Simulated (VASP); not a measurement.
Set up this calculation in VASP 6.6.1, as the native input.

* Task: single point
* Functional: PBEsol
* Potentials or basis: VASP PAW PBE potentials, release 64 (Ti_sv, Co)
* Cutoff: 600 eV
* k mesh: 10 × 10 × 10
* Occupations: fermi-dirac, width 0.05 eV
* Spin: no spin polarisation
* Dipole correction: no
* Further INCAR settings: ALGO = Normal; EDIFF = 1e-06; NBANDS = 28

The structure of TiCo3 lies in POSCAR:

```
TiCo3
1.0
    3.5710000000      0.0000000000      0.0000000000
    0.0000000000      3.5710000000      0.0000000000
    0.0000000000      0.0000000000      3.5710000000
Ti Co
1 3
Direct
    0.0000000000      0.0000000000      0.0000000000
    0.0000000000      0.5000000000      0.5000000000
    0.5000000000      0.0000000000      0.5000000000
    0.5000000000      0.5000000000      0.0000000000
```

One way to write it, as run:

INCAR

```
PREC     = Accurate       # precision mode
ENCUT    = 600            # plane-wave cutoff, eV
EDIFF    = 1E-6           # SCF threshold, eV
ISMEAR   = -1             # smearing method
SIGMA    = 0.05           # smearing width, eV
LREAL    = F              # projectors in reciprocal space
LASPH    = T              # aspherical terms in the spheres
NELM     = 120            # most SCF steps
ALGO     = Normal         # electronic algorithm
ISIF     = 2              # what is computed and relaxed
LWAVE    = F              # write WAVECAR
LCHARG   = F              # write CHGCAR
GGA      = PS             # functional
NBANDS   = 28             # bands
GGA_COMPAT= F
```

KPOINTS

```
regular mesh
0
Gamma
  10 10 10
```

Potentials or basis: VASP PAW PBE potentials, release 64 (Ti_sv, Co).

Launch:

```bash
$ cat potpaw_PBE.64/Ti_sv/POTCAR potpaw_PBE.64/Co/POTCAR > POTCAR
$ mpirun -np 1 vasp_std > vasp.out
```

It gave:

```yaml
Pressure: -9.1 GPa
Band_gap_on_the_k_mesh: zero (an odd number of electrons rules out a gap without spin polarisation)
```

Caveat: the cell stands under tension; the PAW data sets were made with another functional, which shifts forces and pressure a little; the run has no spin polarisation.

Wall time 46 s on 1 thread of Intel(R) Xeon(R) Processor (Emerald Rapids) (shared host), peak memory 0.22 GiB.
